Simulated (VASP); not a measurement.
# MoSeS in VASP: single point with PBEsol

Aim: the single point of MoSeS with PBEsol.

All numbers are computed with VASP 6.6.1; they aren't measurements. Logs are shortened: lines on timing, memory, paths and dates and some standing lists are left out, and cuts for length are marked.

## 1. The cell of the first run

The cell holds a slab with vacuum, 3 atoms: a = 3.266 Å, b = 3.266 Å, c = 26.000 Å, α = 90.00°, β = 90.00°, γ = 120.00°.

## 2. Single point, PBEsol

The input, INCAR:

```
SYSTEM = MoSeS
PREC = Accurate
ENCUT = 400
EDIFF = 1E-6
ISMEAR = 0
SIGMA = 0.04
LREAL = .False.
LASPH = .True.
NELM = 120
ALGO = Normal
ISIF = 2
LWAVE = .False.
LCHARG = .True.
LDIPOL = .True.
IDIPOL = 3
DIPOL = 0.5 0.5 0.357
GGA = PS
LELF = .True.
LVHAR = .True.
LVACPOTAV = .True.
NBANDS = 20
GGA_COMPAT = .False.
NELMDL = -8
```

The input, KPOINTS:

```
regular mesh
0
Gamma
  12 12 1
  0 0 0
```

The input, POSCAR:

```
MoSeS
1.0
    3.2662585614      0.0000000000      0.0000000000
   -1.6331292807      2.8286628895      0.0000000000
    0.0000000000      0.0000000000     26.0000000000
S Mo Se
1 1 1
Direct
    0.6666666667      0.3333333333      0.2964845192
    0.3333333333      0.6666666667      0.3547248977
    0.6666666667      0.3333333333      0.4192656769
```

Potentials or basis: VASP PAW PBE potentials, release 64 (S, Mo_sv, Se).

Command:

```sh
cat potpaw_PBE.64/S/POTCAR potpaw_PBE.64/Mo_sv/POTCAR potpaw_PBE.64/Se/POTCAR > POTCAR
mpirun -np 1 vasp_std > vasp.out
```

OUTCAR:

```text
SYSTEM = MoSeS
   PREC = Accurate
   ENCUT = 400
   EDIFF = 1E-6
   ISMEAR = 0
   LREAL = .False.
   LASPH = .True.
   NELM = 120
   ISIF = 2
   GGA = PS
   NELMDL = -8

 ion  position               nearest neighbor table
   1  0.667  0.333  0.296-   2 2.42   2 2.42   2 2.42
   2  0.333  0.667  0.355-   1 2.42   1 2.42   1 2.42   3 2.52   3 2.52   3 2.52
   3  0.667  0.333  0.419-   2 2.52   2 2.52   2 2.52

  LATTYP: Found a hexagonal cell.
 ALAT       =     3.2662585614
 C/A-ratio  =     7.9601781400

  Lattice vectors:

 A1 = (   3.2662585614,   0.0000000000,   0.0000000000)
 A2 = (  -1.6331292807,   2.8286628895,   0.0000000000)
 A3 = (   0.0000000000,   0.0000000000,  26.0000000000)

Analysis of symmetry for initial positions (statically):
=====================================================================
 Subroutine PRICEL returns:
 Original cell was already a primitive cell.

 Routine SETGRP: Setting up the symmetry group for a
 hexagonal supercell.

 Subroutine GETGRP returns: Found  6 space group operations
 (whereof  6 operations were pure point group operations)
 out of a pool of 24 trial point group operations.

The static configuration has the point symmetry C_3v.

Analysis of symmetry for dynamics (positions and initial velocities):
=====================================================================
 Subroutine PRICEL returns:
 Original cell was already a primitive cell.

 Routine SETGRP: Setting up the symmetry group for a
 hexagonal supercell.

 Subroutine GETGRP returns: Found  6 space group operations
 (whereof  6 operations were pure point group operations)
 out of a pool of 24 trial point group operations.

The dynamic configuration has the point symmetry C_3v.

 Subroutine INISYM returns: Found  6 space group operations
 (whereof  6 operations are pure point group operations),
 and found     1 'primitive' translations

----------------------------------------------------------------------------------------

                                     Primitive cell

  volume of cell :     240.2178

  direct lattice vectors                    reciprocal lattice vectors
     3.266258561  0.000000000  0.000000000     0.306160698  0.176761961  0.000000000
    -1.633129281  2.828662889  0.000000000     0.000000000  0.353523922  0.000000000
     0.000000000  0.000000000 26.000000000     0.000000000  0.000000000  0.038461538

  length of vectors
     3.266258561  3.266258561 26.000000000     0.353523922  0.353523922  0.038461538

  position of ions in fractional coordinates (direct lattice)
     0.666666667  0.333333333  0.296484519
     0.333333333  0.666666667  0.354724898
     0.666666667  0.333333333  0.419265677

  ion indices of the primitive-cell ions
   primitive index   ion index
                 1           1
                 2           2
                 3           3

----------------------------------------------------------------------------------------

 KPOINTS: regular mesh

Automatic generation of k-mesh.
 Grid dimensions read from file:
 generate k-points for:   12   12    1

 Generating k-lattice:

  Cartesian coordinates                     Fractional coordinates (reciprocal lattice)
     0.025513391  0.014730163  0.000000000     0.083333333  0.000000000  0.000000000
     0.000000000  0.029460327  0.000000000     0.000000000  0.083333333  0.000000000
     0.000000000  0.000000000  0.038461538     0.000000000  0.000000000  1.000000000

  Length of vectors
     0.029460327  0.029460327  0.038461538

  Shift w.r.t. Gamma in fractional coordinates (k-lattice)
     0.000000000  0.000000000  0.000000000

 Subroutine IBZKPT returns following result:
 ===========================================

 Found     19 irreducible k-points:

 Following reciprocal coordinates:
            Coordinates               Weight
  0.000000  0.000000  0.000000      1.000000
  0.083333  0.000000  0.000000      6.000000
  0.166667  0.000000  0.000000      6.000000
  0.250000  0.000000  0.000000      6.000000
  0.333333  0.000000  0.000000      6.000000
  0.416667  0.000000  0.000000      6.000000
[... 11 lines left out ...]
  0.333333  0.250000  0.000000     12.000000
  0.333333  0.333333  0.000000      2.000000
   k-points           NKPTS =     19   k-points in BZ     NKDIM =     19   number of bands    NBANDS=     20
   number of dos      NEDOS =    301   number of ions     NIONS =      3
   total plane-waves  NPLWV = 103680
   dimension x,y,z NGX =    24 NGY =   24 NGZ =  180
   dimension x,y,z NGXF=    48 NGYF=   48 NGZF=  360
   ions per type =               1   1   1
   NGX,Y,Z   is equivalent  to a cutoff of  12.22, 12.22, 11.51 a.u.
   NGXF,Y,Z  is equivalent  to a cutoff of  24.43, 24.43, 23.02 a.u.
 SYSTEM =  MoSeS
   PREC   = accura    normal or accurate (medium, high low for compatibility)
   ISTART =      0    job   : 0-new  1-cont  2-samecut
   ICHARG =      2    charge: 1-file 2-atom 10-const
   ISPIN  =      1    spin polarized calculation?
   LNONCOLLINEAR =      F non collinear calculations
   LSORBIT =      F    spin-orbit coupling
   LASPH  =      T    aspherical Exc in radial PAW
   ENCUT  =  400.0 eV  29.40 Ry    5.42 a.u.   5.33  5.33 42.40*2*pi/ulx,y,z
   NELM   =    120;   NELMIN=  2; NELMDL= -8     # of ELM steps
   EDIFF  = 0.1E-05   stopping-criterion for ELM
   LREAL  =      F    real-space projection
   EDIFFG = 0.1E-04   stopping-criterion for IOM
   NSW    =      0    number of steps for IOM
   IBRION =     -1    ionic relax: 0-MD 1-quasi-New 2-CG
   NFREE  =      0    steps in history (QN), initial steepest desc. (CG)
   ISIF   =      2    stress and relaxation
   ISYM   =      2    0-nonsym 1-usesym 2-fastsym
   POTIM  = 0.5000    time-step for ionic-motion
   TEBEG  =    0.0;   TEEND  =   0.0 temperature during run
   PSTRESS=    0.0 pullay stress
   NELECT =      26.0000    total number of electrons
   NUPDOWN=      -1.0000    fix difference up-down
   EMIN   =  10.00;   EMAX   =-10.00  energy-range for DOS
   EFERMI =   0.00;   METHOD = LEGACY
   ISMEAR =     0;   SIGMA  =   0.04  broadening in eV -4-tet -1-fermi 0-gaus
   EFERMI_NEDOS =   21; number of points for ismear=-14 and -15
   IALGO  =     38    algorithm
   IMIX   =      4    mixing-type and parameters
     AMIX     =   0.40;   BMIX     =  1.00
     AMIX_MAG =   1.60;   BMIX_MAG =  1.00
  volume/ion in A,a.u.               =      80.07       540.36
  Fermi-wavevector in a.u.,A,eV,Ry     =   0.780185  1.474336  8.281711  0.608689
  Thomas-Fermi vector in A             =   1.883444
   LORBIT       =      0    0 simple, 1 ext, 2 COOP (PROOUT), +10 PAW based schemes
   GGA     = PS    functional components
   LHFCALC =     F    Hartree Fock is set to
   AEXX    =    0.0000 exact exchange contribution
   IVDW    =     0    specifies the selected vdW correction
   LEPSILON=     F    determine dielectric tensor
   LRPA    =     F    only Hartree local field effects (RPA)
 non-spin polarized calculation
 Gauss-broadening in eV      SIGMA  =   0.04
  energy-cutoff  :      400.00
  volume of cell :      240.22
 maximum number of plane-waves:      4401
 NGX is ok and might be reduce to    24
   NGX = 11   NGY = 11   NGZ = 85

 dipolmoment           0.000000      0.000000      0.000015 electrons x Angstroem

 number of electron      26.0000002 magnetization

 dipolmoment           0.000000      0.000000     -0.034958 electrons x Angstroem

 Free energy of the ion-electron system (eV)
  ---------------------------------------------------
  ext. energy  EPLUGINS =         0.00000000
  ---------------------------------------------------
  free energy    TOTEN  =       -22.44820173 eV

  energy without entropy =      -22.44820173  energy(sigma->0) =      -22.44820173

 E-fermi :  -2.4907     XC(G=0):  -2.9902

 val. band max:       -2.7791920984   @ k =   0.0000   0.0000   0.0000
 cond. band min:      -1.3922079933   @ k =   0.3333   0.3333   0.0000
 fundamental gap:      1.3869841051
 Fermi energy:        -2.4906766522

 k-point     1 :       0.0000    0.0000    0.0000
  band No.  band energies     occupation
      1     -63.5937      2.00000
      2     -37.7685      2.00000
      3     -37.5965      2.00000
      4     -37.5965      2.00000
      5     -17.0450      2.00000
      6     -15.6814      2.00000
[... 12 lines left out ...]
     19       2.7370      0.00000
     20       2.8678      0.00000

 k-point     2 :       0.0833    0.0000    0.0000
  band No.  band energies     occupation
      1     -63.5919      2.00000
      2     -37.7645      2.00000
      3     -37.6165      2.00000
      4     -37.6011      2.00000
      5     -16.9490      2.00000
      6     -15.6358      2.00000
[... 12 lines left out ...]
     19       2.9538      0.00000
     20       2.9987      0.00000

 k-point     3 :       0.1667    0.0000    0.0000
  band No.  band energies     occupation
      1     -63.5870      2.00000
      2     -37.7535      2.00000
      3     -37.6707      2.00000
      4     -37.6135      2.00000
      5     -16.6749      2.00000
      6     -15.5066      2.00000
[... 12 lines left out ...]
     19       3.3716      0.00000
     20       3.3879      0.00000

 k-point     4 :       0.2500    0.0000    0.0000
  band No.  band energies     occupation
      1     -63.5802      2.00000
      2     -37.7438      2.00000
      3     -37.7387      2.00000
      4     -37.6305      2.00000
      5     -16.2669      2.00000
      6     -15.3168      2.00000
[... 314 lines left out ...]
 k-point    18 :       0.3333    0.2500    0.0000
  band No.  band energies     occupation
      1     -63.5641      2.00000
      2     -37.8378      2.00000
      3     -37.7477      2.00000
      4     -37.7032      2.00000
      5     -15.0926      2.00000
      6     -14.7548      2.00000
[... 12 lines left out ...]
     19       4.9774      0.00000
     20       6.1575      0.00000

 k-point    19 :       0.3333    0.3333    0.0000
  band No.  band energies     occupation
      1     -63.5632      2.00000
      2     -37.8169      2.00000
      3     -37.7807      2.00000
      4     -37.7013      2.00000
      5     -15.0191      2.00000
      6     -14.7131      2.00000
[... 12 lines left out ...]
     19       4.3214      0.00000
     20       6.5389      0.00000

------------------------ aborting loop because EDIFF is reached ----------------------------------------

  FORCE on cell =-STRESS in cart. coord.  units (eV):
  Direction    XX          YY          ZZ          XY          YZ          ZX
  --------------------------------------------------------------------------------------
  -------------------------------------------------------------------------------------
  Total       -1.8469572     -1.8469572     -0.4241911      0.0000000      0.0000000      0.0000000
  in kB      -12.3186270    -12.3186270     -2.8292221      0.0000000      0.0000000      0.0000000
  external PRESSURE =      -9.1554920 kB  Pullay stress =       0.0000000 kB

 VOLUME and BASIS-vectors are now :
 -----------------------------------------------------------------------------
  energy-cutoff  :      400.00
  volume of cell :      240.22
      direct lattice vectors                 reciprocal lattice vectors
     3.266258561  0.000000000  0.000000000     0.306160698  0.176761961  0.000000000
    -1.633129281  2.828662889  0.000000000     0.000000000  0.353523922  0.000000000
     0.000000000  0.000000000 26.000000000     0.000000000  0.000000000  0.038461538

 POSITION                                       TOTAL-FORCE (eV/Angst)
 -----------------------------------------------------------------------------------
      1.63313      0.94289      7.70860         0.000000     -0.000000      0.175915
     -0.00000      1.88578      9.22285        -0.000000      0.000000     -0.149393
      1.63313      0.94289     10.90091        -0.000000      0.000000     -0.026523
 -----------------------------------------------------------------------------------
    total drift:                                0.000000     -0.000000     -0.000691

  FREE ENERGIE OF THE ION-ELECTRON SYSTEM (eV)
  ---------------------------------------------------
  free  energy   TOTEN  =       -22.4482017310 eV

  energy  without entropy=      -22.4482017310  energy(sigma->0) =      -22.44820173

 vacuum level on the upper side and lower side of the slab         2.512         3.197
```

Run time: 3.9 min. Hardware: 1 thread of Intel Xeon 8481C, shared host; peak memory 0.31 GiB.

What came out:

```
Free energy            : -22.4482 eV
Largest force          : 0.176 eV/Å
Band gap on the k mesh : 1.39 eV (least direct gap 1.50 eV)
```

Forces in eV/Å, atoms in the order of the input:
```
S    0.000  0.000  0.176
Mo   0.000  0.000 -0.149
Se   0.000  0.000 -0.027
```

Caveat: the PAW data sets were made with another functional, which shifts forces and pressure a little.
